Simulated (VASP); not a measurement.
# Pr2F3 (Pm-3m) in VASP: single point with PBE

Aim: the single point of Pr2F3 with PBE.

Everything below comes from runs of VASP 6.6.1. Logs are shortened: lines on timing, memory, paths and dates and some standing lists are left out, and cuts for length are marked.

## (1) The cell of the first run

Symmetry: Pm-3m, No. 221, cubic system. The conventional cell has a = 4.788 Å, b = 4.788 Å, c = 4.788 Å, α = 90.00°, β = 90.00°, γ = 90.00°. Within 4.5 Å of Pr (site symmetry m-3m) lie 12 F at 3.39 Å and 8 Pr at 4.15 Å. Pr (site symmetry m-3m) has 6 F at 2.39 Å within 3.2 Å. F (site symmetry 4/mmm) has 2 Pr at 2.39 Å within 3.2 Å.

The cell was generated, and may not be a known phase.

## (2) Single point, PBE

INCAR reads:

```
SYSTEM = Pr2F3
PREC = Accurate
ENCUT = 800
EDIFF = 1E-6
ISMEAR = 0
SIGMA = 0.1
LREAL = .False.
LASPH = .True.
NELM = 300
ALGO = All
ISIF = 2
LWAVE = .False.
LCHARG = .True.
GGA = PE
LVHAR = .True.
NBANDS = 32
GGA_COMPAT = .False.
LMAXMIX = 6
ISEARCH = 1
KPAR = 4
```

KPOINTS reads:

```
Automatic mesh
0
Gamma
  8 8 8
  0 0 0
```

POSCAR reads:

```
Pr2F3
1.0
    4.7883363833      0.0000000000      0.0000000000
    0.0000000000      4.7883363833      0.0000000000
    0.0000000000      0.0000000000      4.7883363833
Pr F
2 3
Direct
    0.5000000000      0.5000000000      0.5000000000
    0.0000000000      0.0000000000      0.0000000000
    0.5000000000      0.0000000000      0.0000000000
    0.0000000000      0.5000000000      0.0000000000
    0.0000000000      0.0000000000      0.5000000000
```

Potentials or basis: VASP PAW PBE potentials, release 64 (Pr, F).

Started as:

```
$ cat potpaw_PBE.64/Pr/POTCAR potpaw_PBE.64/F/POTCAR > POTCAR
$ mpirun -np 4 vasp_std > vasp.out
```

OUTCAR:

```text
SYSTEM = Pr2F3
   PREC = Accurate
   ENCUT = 800
   EDIFF = 1E-6
   ISMEAR = 0
   LREAL = .False.
   LASPH = .True.
   NELM = 300
   ISIF = 2
   GGA = PE

 ion  position               nearest neighbor table
   1  0.500  0.500  0.500-
   2  0.000  0.000  0.000-   3 2.39   4 2.39   5 2.39   5 2.39   4 2.39   3 2.39
   3  0.500  0.000  0.000-   2 2.39   2 2.39
   4  0.000  0.500  0.000-   2 2.39   2 2.39
   5  0.000  0.000  0.500-   2 2.39   2 2.39

  LATTYP: Found a simple cubic cell.
 ALAT       =     4.7883363833

  Lattice vectors:

 A1 = (   4.7883363833,   0.0000000000,   0.0000000000)
 A2 = (   0.0000000000,   4.7883363833,   0.0000000000)
 A3 = (   0.0000000000,   0.0000000000,   4.7883363833)

Analysis of symmetry for initial positions (statically):
=====================================================================
 Subroutine PRICEL returns:
 Original cell was already a primitive cell.

 Routine SETGRP: Setting up the symmetry group for a
 simple cubic supercell.

 Subroutine GETGRP returns: Found 48 space group operations
 (whereof 48 operations were pure point group operations)
 out of a pool of 48 trial point group operations.

The static configuration has the point symmetry O_h .

Analysis of symmetry for dynamics (positions and initial velocities):
=====================================================================
 Subroutine PRICEL returns:
 Original cell was already a primitive cell.

 Routine SETGRP: Setting up the symmetry group for a
 simple cubic supercell.

 Subroutine GETGRP returns: Found 48 space group operations
 (whereof 48 operations were pure point group operations)
 out of a pool of 48 trial point group operations.

The dynamic configuration has the point symmetry O_h .

 Subroutine INISYM returns: Found 48 space group operations
 (whereof 48 operations are pure point group operations),
 and found     1 'primitive' translations

----------------------------------------------------------------------------------------

                                     Primitive cell

  volume of cell :     109.7878

  direct lattice vectors                    reciprocal lattice vectors
     4.788336383  0.000000000  0.000000000     0.208840800  0.000000000  0.000000000
     0.000000000  4.788336383  0.000000000     0.000000000  0.208840800  0.000000000
     0.000000000  0.000000000  4.788336383     0.000000000  0.000000000  0.208840800

[... 90 lines left out ...]
   LREAL  =      F    real-space projection
   EDIFFG = 0.1E-04   stopping-criterion for IOM
   NSW    =      0    number of steps for IOM
   IBRION =     -1    ionic relax: 0-MD 1-quasi-New 2-CG
   NFREE  =      0    steps in history (QN), initial steepest desc. (CG)
   ISIF   =      2    stress and relaxation
   ISYM   =      2    0-nonsym 1-usesym 2-fastsym
   POTIM  = 0.5000    time-step for ionic-motion
   TEBEG  =    0.0;   TEEND  =   0.0 temperature during run
   PSTRESS=    0.0 pullay stress
   NELECT =      47.0000    total number of electrons
   NUPDOWN=      -1.0000    fix difference up-down
   EMIN   =  10.00;   EMAX   =-10.00  energy-range for DOS
   EFERMI =   0.00;   METHOD = LEGACY
   ISMEAR =     0;   SIGMA  =   0.10  broadening in eV -4-tet -1-fermi 0-gaus
   EFERMI_NEDOS =   21; number of points for ismear=-14 and -15
   IALGO  =     58    algorithm
   IMIX   =      4    mixing-type and parameters
     AMIX     =   0.40;   BMIX     =  1.00
     AMIX_MAG =   1.60;   BMIX_MAG =  1.00
  volume/ion in A,a.u.               =      21.96       148.18
  Fermi-wavevector in a.u.,A,eV,Ry     =   1.233832  2.331605 20.712722  1.522342
  Thomas-Fermi vector in A             =   2.368547
   LORBIT       =      0    0 simple, 1 ext, 2 COOP (PROOUT), +10 PAW based schemes
   GGA     = PE    functional components
   LHFCALC =     F    Hartree Fock is set to
   AEXX    =    0.0000 exact exchange contribution
   IVDW    =     0    specifies the selected vdW correction
   LEPSILON=     F    determine dielectric tensor
   LRPA    =     F    only Hartree local field effects (RPA)
 non-spin polarized calculation
 Gauss-broadening in eV      SIGMA  =   0.10
  energy-cutoff  :      800.00
  volume of cell :      109.79
 maximum number of plane-waves:      5686
 NGX is ok and might be reduce to    48
   NGX = 23   NGY = 23   NGZ = 23

 number of electron      47.0000019 magnetization

 Free energy of the ion-electron system (eV)
  ---------------------------------------------------
  ext. energy  EPLUGINS =         0.00000000
  ---------------------------------------------------
  free energy    TOTEN  =       -27.33746927 eV

  energy without entropy =      -27.07839465  energy(sigma->0) =      -27.20793196

 E-fermi :   5.6681     XC(G=0):  -9.1916

 val. band max:        5.6655532986   @ k =   0.3750   0.3750   0.0000
 cond. band min:       5.6674143982   @ k =   0.3750   0.1250   0.1250
 fundamental gap:      0.0018610996
 Fermi energy:         5.6681328587

 k-point     1 :       0.0000    0.0000    0.0000
  band No.  band energies     occupation
      1     -31.1841      2.00000
      2     -31.0379      2.00000
      3     -20.1769      2.00000
      4     -20.1769      2.00000
      5     -20.0786      2.00000
      6     -13.5656      2.00000
[... 829 lines left out ...]
     31       5.9283      0.00023
     32       5.9350      0.00015

 [... further k-points ...]

------------------------ aborting loop because EDIFF is reached ----------------------------------------

  FORCE on cell =-STRESS in cart. coord.  units (eV):
  Direction    XX          YY          ZZ          XY          YZ          ZX
  --------------------------------------------------------------------------------------
  -------------------------------------------------------------------------------------
  Total       -0.7082723     -0.7082723     -0.7082723      0.0000000      0.0000000     -0.0000000
  in kB      -10.3361037    -10.3361037    -10.3361037      0.0000000      0.0000000     -0.0000000
  external PRESSURE =     -10.3361037 kB  Pullay stress =       0.0000000 kB

 VOLUME and BASIS-vectors are now :
 -----------------------------------------------------------------------------
  energy-cutoff  :      800.00
  volume of cell :      109.79
      direct lattice vectors                 reciprocal lattice vectors
     4.788336383  0.000000000  0.000000000     0.208840800  0.000000000  0.000000000
     0.000000000  4.788336383  0.000000000     0.000000000  0.208840800  0.000000000
     0.000000000  0.000000000  4.788336383     0.000000000  0.000000000  0.208840800

 POSITION                                       TOTAL-FORCE (eV/Angst)
 -----------------------------------------------------------------------------------
      2.39417      2.39417      2.39417         0.000000      0.000000      0.000000
      0.00000      0.00000      0.00000         0.000000      0.000000      0.000000
      2.39417      0.00000      0.00000         0.000000      0.000000      0.000000
      0.00000      2.39417      0.00000         0.000000      0.000000      0.000000
      0.00000      0.00000      2.39417         0.000000      0.000000      0.000000
 -----------------------------------------------------------------------------------
    total drift:                                0.000000      0.000000      0.000000

  FREE ENERGIE OF THE ION-ELECTRON SYSTEM (eV)
  ---------------------------------------------------
  free  energy   TOTEN  =       -27.3374692721 eV

  energy  without entropy=      -27.0783956033  energy(sigma->0) =      -27.20793244
```

stdout:

```text
POSCAR found type information on POSCAR PrF
 POSCAR found :  2 types and       5 ions
 scaLAPACK will be used
 LDA part: xc-table for (Slater+PW92), standard interpolation
 POSCAR, INCAR and KPOINTS ok, starting setup
[... 89 lines left out ...]
  energies along line   0.75678E-05  -0.75678E-05   0.94092E-01  -0.71222E-02
 gam= 2.977 g(H,U,f)=  0.279E+00 0.121E+01 0.141E+00 ort(H,U,f) = 0.202E+00-0.183E+00-0.163E-01
 gam= 2.977 trial= 0.127  step=  0.0515 mean=  0.1272
 gam= 0.286 g(H,U,f)=  0.216E+00 0.222E+00 0.267E-01 ort(H,U,f) = 0.134E+00-0.957E-01-0.110E-01
 gam= 0.286 trial= 0.120  step=  0.0155 mean=  0.1197
  continued last = 0.035  step=  0.0150 harm=  0.0151 4th-ord=  0.0150
  steps along line     -0.11966E-04   0.11966E-04   0.11966E+00   0.35456E-01
  energies along line   0.56579E-05  -0.56579E-05   0.16204E+00   0.29570E-02
 gam= 1.03
```

Wall time 17 min (4 MPI ranks of Intel Xeon Platinum 8488C (Sapphire Rapids), shared host); peak memory 0.66 GiB.

Results:

| Item | Value |
| --- | --- |
| Free energy | -27.3375 eV |
| Pressure | -1.0 GPa |
| Band gap on the k mesh | zero (an odd number of electrons rules out a gap without spin polarisation) |

Caveat: spin-orbit coupling is left out, which moves the levels of the heavy elements; an odd number of electrons without spin polarisation forces a metal; a magnetic or distorted state may lie lower; the run has no spin polarisation; semilocal functionals describe open f shells poorly, which spoils levels, moments and volumes. With open d or f shells a metallic result of PBE can be an artefact of self-interaction; +U or a hybrid may open a gap.
